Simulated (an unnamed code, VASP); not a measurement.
## Two plane-wave programs on Ta

```
Ta
1.0
    -2.57908    2.57908    1.41849
     2.57908   -2.57908    1.41849
     2.57908    2.57908   -1.41849
Ta
2
Direct
  0.62500 0.87500 0.75000
  0.37500 0.12500 0.25000
```

Alike in both runs: task relaxation of cell and atoms; functional PBE; k mesh 17 × 17 × 17; occupations fermi-dirac, width 0.1 eV; no spin polarisation.

|  | VASP | unnamed code |
| --- | --- | --- |
| version | VASP 6.6.1 | unnamed code |
| potentials or method | VASP PAW PBE potentials, release 64 (Ta_pv) | PAW with the unnamed code's default frozen-core files, scalar-relativistic |
| plane-wave cutoff (eV) | 600 | 420 |
| valence electrons in the cell | 22 | 26 |

|  | VASP | unnamed code | unnamed code less VASP |
| --- | --- | --- | --- |
| relaxed volume (Å³/atom) | 19.70 | 19.68 | -0.020 |
| relaxed length of the cell vector where the two differ most in proportion (Å) | 3.998 | 3.996 | -0.0019 |

VASP's potentials hold 22 valence electrons a cell and the unnamed code's 26, so a difference there can come from the potentials and not from the codes.

Neither program's run includes spin-orbit coupling.

Run times:

|  | VASP | unnamed code |
| --- | --- | --- |
| wall time | not given | 73 s |
| run on | 1 core | 1 thread |
| processor | AMD EPYC 9R45 (Zen 5) | Arm Neoverse V1 |
| launch command | `mpirun -np 1 vasp_std > vasp.out` | `dft run input.yaml --threads 1 --pin off --max-ram 2048MiB --backend cpu --events-out ev --progress --plain --runs-dir out` |

Each run was timed once on a host shared with other jobs, which can slow it. The unnamed code's time covers its whole relaxation, of 6 steps. The unnamed code was a development build. These times show the scale of the cost.
